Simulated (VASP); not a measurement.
Crystal: Au.

```xyz
1
Lattice="0.0000 2.0400 2.0400 2.0400 0.0000 2.0400 2.0400 2.0400 0.0000" Properties=species:S:1:pos:R:3 pbc="T T T"
Au    0.0000    0.0000    0.0000
```

```yaml
Program: VASP 6.6.1
Task: relaxation of cell and atoms
Functional: LDA
Potentials_or_basis: VASP PAW LDA potentials, release 64 (Au)
Cutoff: 600 eV
k_mesh: 34 × 34 × 34
Occupations: gaussian, width 0.1 eV
Spin: no spin polarisation
```

At the start: pressure -3.8 GPa; volume 16.98 Å³/atom.

Task: Where does the relaxation end?

Result: Over 4 steps the energy falls by 4.4 meV/atom and the volume is 16.62 Å³/atom (-2.1 %); space group Fm-3m (No. 225, to 0.1 Å) before and after.

The path:
| step | energy change (eV) | largest force (eV/Å) | pressure (GPa) | volume (Å³) |
| --- | --- | --- | --- | --- |
| 1 | 0.0000 | 0.0000 | -3.84 | 16.98 |
| 2 | 0.0112 | 0.0000 | 8.25 | 16.00 |
| 3 | -0.0044 | 0.0000 | -0.08 | 16.63 |
| 4 | -0.0044 | 0.0000 | 0.00 | 16.62 |

Final structure:
```yaml
crystal:
  lattice:
    - [0.00000, 2.02564, 2.02564]
    - [2.02564, 0.00000, 2.02564]
    - [2.02564, 2.02564, 0.00000]
  atoms:
    - { symbol: Au, position: [0.00000, 0.00000, 0.00000] }
```

Time and hardware: a run of the LDA cell relaxation behind this took 3.9 min on one MPI rank of AMD EPYC 9R45 (Zen 5). Command: `mpirun -np 1 vasp_std > vasp.out`. The host was shared with other jobs, which can slow a run.
